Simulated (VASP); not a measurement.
# Hg (P6/mmm) in VASP: settings compared

Aim: see how the results for Hg move with the level of theory and the settings. Levels: PBE, BLYP. Tasks: single point.

Program: VASP 6.6.1. These are calculated values, not measurements. Logs are shortened: lines on timing, memory, paths and dates and some standing lists are left out, and cuts for length are marked.

**1. The cell of the first run**

The structure is hexagonal, space group P6/mmm (No. 191). Conventional cell: a = 4.540 Å, b = 4.540 Å, c = 3.870 Å, α = 90.00°, β = 90.00°, γ = 120.00°. Hg (site symmetry -6m2) has 9 Hg at 2.62 to 3.26 Å within 3.5 Å. Hg (site symmetry 6/mmm) has 14 Hg at 3.26 to 3.87 Å within 4.3 Å.

**2. Single point, PBE**

INCAR

```
PREC = Accurate
ENCUT = 500
EDIFF = 1E-6
ISMEAR = 0
SIGMA = 0.1
LREAL = F
LASPH = T
NELM = 120
ALGO = Normal
ISIF = 2
LWAVE = F
LCHARG = T
GGA = PE
LELF = T
LVHAR = T
NBANDS = 25
GGA_COMPAT = F
```

KPOINTS

```
Automatic mesh
0
Gamma
  3 3 1
```

POSCAR

```
Hg
1.0
    4.5400020208      0.0000000000      0.0000000000
   -2.2700010104      3.9317570832      0.0000000000
    0.0000000000      0.0000000000      3.8700000000
Hg
3
Direct
    0.3333333333      0.6666666667      0.5000000000
    0.0000000000      0.0000000000      0.0000000000
    0.6666666667      0.3333333333      0.5000000000
```

Potentials or basis: VASP PAW PBE potentials, release 64 (Hg).

Started as:

```sh
$ cat potpaw_PBE.64/Hg/POTCAR > POTCAR
$ mpirun -np 1 vasp_std > vasp.out
```

OUTCAR:

```text
PREC = Accurate
   ENCUT = 500
   EDIFF = 1E-6
   ISMEAR = 0
   LREAL = F
   LASPH = T
   NELM = 120
   ISIF = 2
   GGA = PE

 ion  position               nearest neighbor table
   1  0.333  0.667  0.500-   3 2.62   3 2.62   3 2.62   2 3.26   2 3.26   2 3.26   2 3.26   2 3.26
                             2 3.26
   2  0.000  0.000  0.000-   1 3.26   3 3.26   1 3.26   3 3.26   1 3.26   1 3.26   3 3.26   3 3.26
                             3 3.26   3 3.26   1 3.26   1 3.26
   3  0.667  0.333  0.500-   1 2.62   1 2.62   1 2.62   2 3.26   2 3.26   2 3.26   2 3.26   2 3.26
                             2 3.26

  LATTYP: Found a hexagonal cell.
 ALAT       =     4.5400020208
 C/A-ratio  =     0.8524225281

  Lattice vectors:

 A1 = (   4.5400020208,   0.0000000000,   0.0000000000)
 A2 = (  -2.2700010104,   3.9317570832,   0.0000000000)
 A3 = (   0.0000000000,   0.0000000000,   3.8700000000)

Analysis of symmetry for initial positions (statically):
=====================================================================
 Subroutine PRICEL returns:
 Original cell was already a primitive cell.

 Routine SETGRP: Setting up the symmetry group for a
 hexagonal supercell.

 Subroutine GETGRP returns: Found 24 space group operations
 (whereof 24 operations were pure point group operations)
 out of a pool of 24 trial point group operations.

The static configuration has the point symmetry D_6h.

Analysis of symmetry for dynamics (positions and initial velocities):
=====================================================================
 Subroutine PRICEL returns:
 Original cell was already a primitive cell.

 Routine SETGRP: Setting up the symmetry group for a
 hexagonal supercell.

 Subroutine GETGRP returns: Found 24 space group operations
 (whereof 24 operations were pure point group operations)
 out of a pool of 24 trial point group operations.

The dynamic configuration has the point symmetry D_6h.

 Subroutine INISYM returns: Found 24 space group operations
 (whereof 24 operations are pure point group operations),
 and found     1 'primitive' translations

----------------------------------------------------------------------------------------

                                     Primitive cell

  volume of cell :      69.0802

  direct lattice vectors                    reciprocal lattice vectors
     4.540002021  0.000000000  0.000000000     0.220264219  0.127169606  0.000000000
    -2.270001010  3.931757083  0.000000000     0.000000000  0.254339212  0.000000000
     0.000000000  0.000000000  3.870000000     0.000000000  0.000000000  0.258397933

  length of vectors
     4.540002021  4.540002021  3.870000000     0.254339212  0.254339212  0.258397933

  position of ions in fractional coordinates (direct lattice)
     0.333333333  0.666666667  0.500000000
     0.000000000  0.000000000  0.000000000
     0.666666667  0.333333333  0.500000000

  ion indices of the primitive-cell ions
   primitive index   ion index
                 1           1
                 2           2
                 3           3

----------------------------------------------------------------------------------------

 KPOINTS: Automatic mesh

Automatic generation of k-mesh.
 Grid dimensions read from file:
 generate k-points for:    3    3    1

 Generating k-lattice:

  Cartesian coordinates                     Fractional coordinates (reciprocal lattice)
     0.073421406  0.042389869  0.000000000     0.333333333  0.000000000  0.000000000
     0.000000000  0.084779737  0.000000000     0.000000000  0.333333333  0.000000000
     0.000000000  0.000000000  0.258397933     0.000000000  0.000000000  1.000000000

  Length of vectors
     0.084779737  0.084779737  0.258397933

  Shift w.r.t. Gamma in fractional coordinates (k-lattice)
     0.000000000  0.000000000  0.000000000

 Subroutine IBZKPT returns following result:
 ===========================================

 Found      3 irreducible k-points:

 Following reciprocal coordinates:
            Coordinates               Weight
  0.000000  0.000000  0.000000      1.000000
  0.333333 -0.000000  0.000000      6.000000
  0.333333  0.333333  0.000000      2.000000
   k-points           NKPTS =      3   k-points in BZ     NKDIM =      3   number of bands    NBANDS=     25
   number of dos      NEDOS =    301   number of ions     NIONS =      3
   total plane-waves  NPLWV =  36288
   dimension x,y,z NGX =    36 NGY =   36 NGZ =   28
   dimension x,y,z NGXF=    72 NGYF=   72 NGZF=   56
   ions per type =               3
   NGX,Y,Z   is equivalent  to a cutoff of  13.18, 13.18, 12.03 a.u.
   NGXF,Y,Z  is equivalent  to a cutoff of  26.36, 26.36, 24.06 a.u.
 SYSTEM =  unknown system
   PREC   = accura    normal or accurate (medium, high low for compatibility)
   ISTART =      0    job   : 0-new  1-cont  2-samecut
   ICHARG =      2    charge: 1-file 2-atom 10-const
   ISPIN  =      1    spin polarized calculation?
   LNONCOLLINEAR =      F non collinear calculations
   LSORBIT =      F    spin-orbit coupling
   LASPH  =      T    aspherical Exc in radial PAW
   ENCUT  =  500.0 eV  36.75 Ry    6.06 a.u.   8.28  8.28  7.06*2*pi/ulx,y,z
   NELM   =    120;   NELMIN=  2; NELMDL= -5     # of ELM steps
   EDIFF  = 0.1E-05   stopping-criterion for ELM
   LREAL  =      F    real-space projection
   EDIFFG = 0.1E-04   stopping-criterion for IOM
   NSW    =      0    number of steps for IOM
   IBRION =     -1    ionic relax: 0-MD 1-quasi-New 2-CG
   NFREE  =      0    steps in history (QN), initial steepest desc. (CG)
   ISIF   =      2    stress and relaxation
   ISYM   =      2    0-nonsym 1-usesym 2-fastsym
   POTIM  = 0.5000    time-step for ionic-motion
   TEBEG  =    0.0;   TEEND  =   0.0 temperature during run
   PSTRESS=    0.0 pullay stress
   NELECT =      36.0000    total number of electrons
   NUPDOWN=      -1.0000    fix difference up-down
   EMIN   =  10.00;   EMAX   =-10.00  energy-range for DOS
   EFERMI =   0.00;   METHOD = LEGACY
   ISMEAR =     0;   SIGMA  =   0.10  broadening in eV -4-tet -1-fermi 0-gaus
   EFERMI_NEDOS =   21; number of points for ismear=-14 and -15
   IALGO  =     38    algorithm
   IMIX   =      4    mixing-type and parameters
     AMIX     =   0.40;   BMIX     =  1.00
     AMIX_MAG =   1.60;   BMIX_MAG =  1.00
  volume/ion in A,a.u.               =      23.03       155.39
  Fermi-wavevector in a.u.,A,eV,Ry     =   1.317421  2.489564 23.614230  1.735597
  Thomas-Fermi vector in A             =   2.447463
   LORBIT       =      0    0 simple, 1 ext, 2 COOP (PROOUT), +10 PAW based schemes
   GGA     = PE    functional components
   LHFCALC =     F    Hartree Fock is set to
   AEXX    =    0.0000 exact exchange contribution
   IVDW    =     0    specifies the selected vdW correction
   LEPSILON=     F    determine dielectric tensor
   LRPA    =     F    only Hartree local field effects (RPA)
 non-spin polarized calculation
 Gauss-broadening in eV      SIGMA  =   0.10
  energy-cutoff  :      500.00
  volume of cell :       69.08
 maximum number of plane-waves:      1758
 NGX is ok and might be reduce to    36

 number of electron      36.0000004 magnetization

 Free energy of the ion-electron system (eV)
  ---------------------------------------------------
  ext. energy  EPLUGINS =         0.00000000
  ---------------------------------------------------
  free energy    TOTEN  =        -0.76035545 eV

  energy without entropy =       -0.72343587  energy(sigma->0) =       -0.74189566

 E-fermi :   3.4902     XC(G=0): -10.9793

 val. band max:        3.1672062376   @ k =   0.3333  -0.0000   0.0000
 cond. band min:       3.5043636992   @ k =   0.0000   0.0000   0.0000
 fundamental gap:      0.3371574616
 Fermi energy:         3.4902474227

 k-point     1 :       0.0000    0.0000    0.0000
  band No.  band energies     occupation
      1      -6.8534      2.00000
      2      -5.2876      2.00000
      3      -4.8723      2.00000
      4      -4.8723      2.00000
      5      -4.7727      2.00000
      6      -4.7727      2.00000
[... 17 lines left out ...]
     24      11.0468      0.00000
     25      15.4954      0.00000

 k-point     2 :       0.3333   -0.0000    0.0000
  band No.  band energies     occupation
      1      -5.8955      2.00000
      2      -5.7305      2.00000
      3      -5.4726      2.00000
      4      -5.1783      2.00000
      5      -4.8432      2.00000
      6      -4.8129      2.00000
[... 17 lines left out ...]
     24      11.8829      0.00000
     25      12.2829      0.00000

 k-point     3 :       0.3333    0.3333    0.0000
  band No.  band energies     occupation
      1      -6.2012      2.00000
      2      -5.4746      2.00000
      3      -5.4746      2.00000
      4      -5.0534      2.00000
      5      -4.6970      2.00000
      6      -4.6970      2.00000
[... 17 lines left out ...]
     24      10.1249      0.00000
     25      11.9530      0.00000

------------------------ aborting loop because EDIFF is reached ----------------------------------------

  FORCE on cell =-STRESS in cart. coord.  units (eV):
  Direction    XX          YY          ZZ          XY          YZ          ZX
  --------------------------------------------------------------------------------------
  -------------------------------------------------------------------------------------
  Total       12.0890911     12.0890911    -20.3310151      0.0000000     -0.0000000     -0.0000000
  in kB      280.3822664    280.3822664   -471.5371945      0.0000000     -0.0000000     -0.0000000
  external PRESSURE =      29.7424461 kB  Pullay stress =       0.0000000 kB

 VOLUME and BASIS-vectors are now :
 -----------------------------------------------------------------------------
  energy-cutoff  :      500.00
  volume of cell :       69.08
      direct lattice vectors                 reciprocal lattice vectors
     4.540002021  0.000000000  0.000000000     0.220264219  0.127169606  0.000000000
    -2.270001010  3.931757083  0.000000000     0.000000000  0.254339212  0.000000000
     0.000000000  0.000000000  3.870000000     0.000000000  0.000000000  0.258397933

 POSITION                                       TOTAL-FORCE (eV/Angst)
 -----------------------------------------------------------------------------------
     -0.00000      2.62117      1.93500        -0.000000      0.000000     -0.000000
      0.00000      0.00000      0.00000        -0.000000      0.000000      0.000000
      2.27000      1.31059      1.93500         0.000000      0.000000      0.000000
 -----------------------------------------------------------------------------------
    total drift:                                0.000000     -0.000000     -0.000000

  FREE ENERGIE OF THE ION-ELECTRON SYSTEM (eV)
  ---------------------------------------------------
  free  energy   TOTEN  =        -0.7603554461 eV

  energy  without entropy=       -0.7234358744  energy(sigma->0) =       -0.74189566
```

Run time: 9.6 s. Hardware: 1 thread of Intel Xeon Platinum 8259CL at 2.50GHz (Skylake/Cascade Lake), shared host; peak memory 0.17 GiB.

What came out:

* Free energy: -0.7604 eV
* Pressure: 3.0 GPa
* Band gap on the k mesh: zero (bands 18 and 19 overlap by 1.57 eV)

Levels at points of the mesh, in eV from the Fermi level:
```tsv
k point	band 15	band 16	band 17	band 18	band 19	band 20	band 21	band 22
(0.00, 0.00, 0.00)	-6.50	-6.50	0.01	1.61	2.32	3.26	3.26	3.51
```

Caveat: the k points lie up to 1.62 Å⁻¹ apart, too coarse for converged energies and pressures of a metal; spin-orbit coupling is left out, which moves the levels of the heavy elements.

**3. Single point, PBE**

INCAR

```
SYSTEM = Hg
  ALGO = Normal
  EDIFF = 1E-6
  ENCUT = 500
  GGA = PE
  GGA_COMPAT = .FALSE.
  ISIF = 2
  ISMEAR = 1
  LASPH = .TRUE.
  LCHARG = .TRUE.
  LELF = .TRUE.
  LREAL = .FALSE.
  LVHAR = .TRUE.
  LWAVE = .FALSE.
  NBANDS = 25
  NELM = 120
  PREC = Accurate
  SIGMA = 0.13605693122994
```

KPOINTS

```
k-points
0
G
  3 3 1
  0 0 0
```

POSCAR is that of step 2.

Potentials or basis: VASP PAW PBE potentials, release 64 (Hg).

Started as:

```sh
$ cat potpaw_PBE.64/Hg/POTCAR > POTCAR
$ mpirun -np 1 vasp_std > vasp.out
```

Run time: 9.3 s. Hardware: 1 thread of Intel Xeon Platinum 8259CL at 2.50GHz (Skylake/Cascade Lake), shared host; peak memory 0.17 GiB.

The run converged. Its results:

```yaml
Free_energy: -0.7470 eV
Pressure: 2.9 GPa
Band_gap_on_the_k_mesh: zero (bands 18 and 19 overlap by 1.57 eV)
```

Stress tensor (GPa, compression positive):
```
 27.99   0.00   0.00
  0.00  27.99   0.00
  0.00   0.00 -47.17
```

Levels at points of the mesh, in eV from the Fermi level:
| k point | band 15 | band 16 | band 17 | band 18 | band 19 | band 20 | band 21 | band 22 |
| --- | --- | --- | --- | --- | --- | --- | --- | --- |
| (0.00, 0.00, 0.00) | -6.50 | -6.50 | 0.01 | 1.61 | 2.31 | 3.26 | 3.26 | 3.50 |

Caveat: the k points lie up to 1.62 Å⁻¹ apart, too coarse for converged energies and pressures of a metal; spin-orbit coupling is left out, which moves the levels of the heavy elements.

**4. Single point, PBE**

Changes to INCAR since step 3:

```diff
@@ -7,3 +7,3 @@
   ISIF = 2
-  ISMEAR = 1
+  ISMEAR = 0
   LASPH = .TRUE.
@@ -17,2 +17,2 @@
   PREC = Accurate
-  SIGMA = 0.13605693122994
+  SIGMA = 0.1
```

KPOINTS

```
k-points
0
G
  2 2 2
  0 0 0
```

POSCAR is that of step 3.

Started as:

```sh
$ cat potpaw_PBE.64/Hg/POTCAR > POTCAR
$ mpirun -np 1 vasp_std > vasp.out
```

Run time: 9.9 s. Hardware: 1 thread of Intel Xeon Platinum 8259CL at 2.50GHz (Skylake/Cascade Lake), shared host; peak memory 0.17 GiB.

It converged, with:

| Item | Value |
| --- | --- |
| Free energy | 0.0197 eV |
| Pressure | 4.7 GPa |
| Band gap on the k mesh | zero (bands 18 and 19 overlap by 5.28 eV) |

Stress tensor (GPa, compression positive):
```
 8.38  0.00  0.00
 0.00  8.38  0.00
 0.00  0.00 -2.60
```

Levels at points of the mesh, in eV from the Fermi level:
| k point | band 14 | band 15 | band 16 | band 17 | band 18 | band 19 | band 20 | band 21 |
| --- | --- | --- | --- | --- | --- | --- | --- | --- |
| (0.00, 0.00, 0.00) | -6.64 | -5.92 | -5.92 | 0.58 | 2.18 | 2.83 | 3.73 | 3.73 |
| (0.50, 0.00, 0.00) | -6.25 | -5.93 | -5.62 | -4.99 | -0.49 | 0.46 | 6.32 | 6.35 |
| (0.00, 0.00, 0.50) | -6.08 | -6.08 | -5.90 | -5.02 | 4.34 | 4.34 | 4.39 | 4.94 |
| (0.50, 0.00, 0.50) | -6.07 | -5.97 | -3.83 | -3.03 | -2.14 | -0.94 | 2.40 | 3.57 |

Caveat: the k points lie up to 0.81 Å⁻¹ apart, too coarse for converged energies and pressures of a metal; spin-orbit coupling is left out, which moves the levels of the heavy elements.

**5. Single point, BLYP**

INCAR

```
SYSTEM = Hg
AGGAC = 1.0 ; AGGAX = 1.0
ALDAC = 0.0 ; ALDAX = 1.0
ALGO = Normal ; EDIFF = 1E-6
ENCUT = 500 ; GGA = B5
GGA_COMPAT = .FALSE. ; ISIF = 2
ISMEAR = 0 ; LASPH = .TRUE.
LCHARG = .FALSE. ; LREAL = .FALSE.
LWAVE = .FALSE. ; NBANDS = 25
NELM = 120 ; PREC = Accurate
SIGMA = 0.0077
```

KPOINTS

```
k-points
0
G
  3 3 4
  0 0 0
```

POSCAR is that of step 4.

Started as:

```sh
$ cat potpaw_PBE.64/Hg/POTCAR > POTCAR
$ mpirun -np 1 vasp_std > vasp.out
```

Wall time 30 s (1 thread of Intel Xeon Platinum 8259CL at 2.50GHz (Skylake/Cascade Lake), shared host); peak memory 0.17 GiB.

It converged, with:

```yaml
Free_energy: 2.4700 eV
Pressure: 20.1 GPa
Band_gap_on_the_k_mesh: zero (bands 18 and 19 overlap by 5.84 eV)
```

Stress tensor (GPa, compression positive):
```
24.17  0.00  0.00
 0.00 24.17  0.00
 0.00  0.00 11.93
```

Levels at points of the mesh, in eV from the Fermi level:
| k point | band 14 | band 15 | band 16 | band 17 | band 18 | band 19 | band 20 | band 21 | band 22 | band 23 |
| --- | --- | --- | --- | --- | --- | --- | --- | --- | --- | --- |
| (0.00, 0.00, 0.00) | -7.05 | -6.32 | -6.32 | -0.01 | 1.70 | 2.33 | 3.42 | 3.42 | 3.62 | 3.62 |
| (0.00, 0.00, 0.50) | -6.45 | -6.45 | -6.42 | -5.49 | 3.85 | 4.03 | 4.03 | 4.73 | 5.00 | 5.34 |

Caveat: the k points lie up to 0.53 Å⁻¹ apart, too coarse for converged energies and pressures of a metal; the PAW data sets were made with another functional, which shifts forces and pressure a little; spin-orbit coupling is left out, which moves the levels of the heavy elements.

**6. Single point, PBE**

INCAR

```
PREC = Accurate
ENCUT = 500
EDIFF = 1E-6
ISMEAR = 0
SIGMA = 0.1
LREAL = False
LASPH = True
NELM = 120
ALGO = Normal
ISIF = 2
LWAVE = False
LCHARG = False
GGA = PE
NBANDS = 25
GGA_COMPAT = False
```

KPOINTS

```
Automatic mesh
0
Gamma
  3 3 4
```

POSCAR is that of step 5.

Potentials or basis: VASP PAW PBE potentials, release 64 (Hg).

Started as:

```sh
$ cat potpaw_PBE.64/Hg/POTCAR > POTCAR
$ mpirun -np 1 vasp_std > vasp.out
```

It took 14 s on 1 thread of Intel Xeon Platinum 8259CL at 2.50GHz (Skylake/Cascade Lake), shared host; peak memory 0.18 GiB.

The run converged. Its results:

| Item | Value |
| --- | --- |
| Free energy | 0.5791 eV |
| Pressure | 12.8 GPa |
| Band gap on the k mesh | zero (bands 18 and 19 overlap by 6.13 eV) |

Stress tensor (GPa, compression positive):
```
16.24  0.00  0.00
 0.00 16.24  0.00
 0.00  0.00  5.80
```

Levels at points of the mesh, in eV from the Fermi level:
```
           k point  band 15  band 16  band 17  band 18  band 19  band 20  band 21  band 22
(0.00, 0.00, 0.00)    -6.21    -6.21     0.19     1.76     2.48     3.40     3.40     3.65
(0.00, 0.00, 0.50)    -6.35    -6.29    -5.43     4.05     4.05     4.07     4.65     5.10
```

Caveat: the k points lie up to 0.53 Å⁻¹ apart, too coarse for converged energies and pressures of a metal; spin-orbit coupling is left out, which moves the levels of the heavy elements.

**7. The runs side by side**

| level | k mesh | smearing | gap on the mesh (eV) | pressure (GPa) |
| --- | --- | --- | --- | --- |
| PBE | 3 × 3 × 1 | gaussian 0.1 eV | none | 3.0 |
| PBE | 3 × 3 × 1 | methfessel-paxton 0.136057 eV | none | 2.9 |
| PBE | 2 × 2 × 2 | gaussian 0.1 eV | none | 4.7 |
| BLYP | 3 × 3 × 4 | gaussian 0.0077 eV | none | 20.1 |
| PBE | 3 × 3 × 4 | gaussian 0.1 eV | none | 12.8 |

Alike in all rows: task single point; potentials or basis VASP PAW PBE potentials, release 64 (Hg); no spin polarisation; cell as given; cutoff (eV) 500.

Caveats: all runs use coarse meshes; spin-orbit coupling is left out, which moves the levels of the heavy elements; the PAW data sets were made with another functional, which shifts forces and pressure a little (at least some runs).

Total energies depend on the potentials used, so only differences within one code and one set of settings carry meaning.

The gap in the log of VASP goes by the Fermi energy; the results here count the filled bands.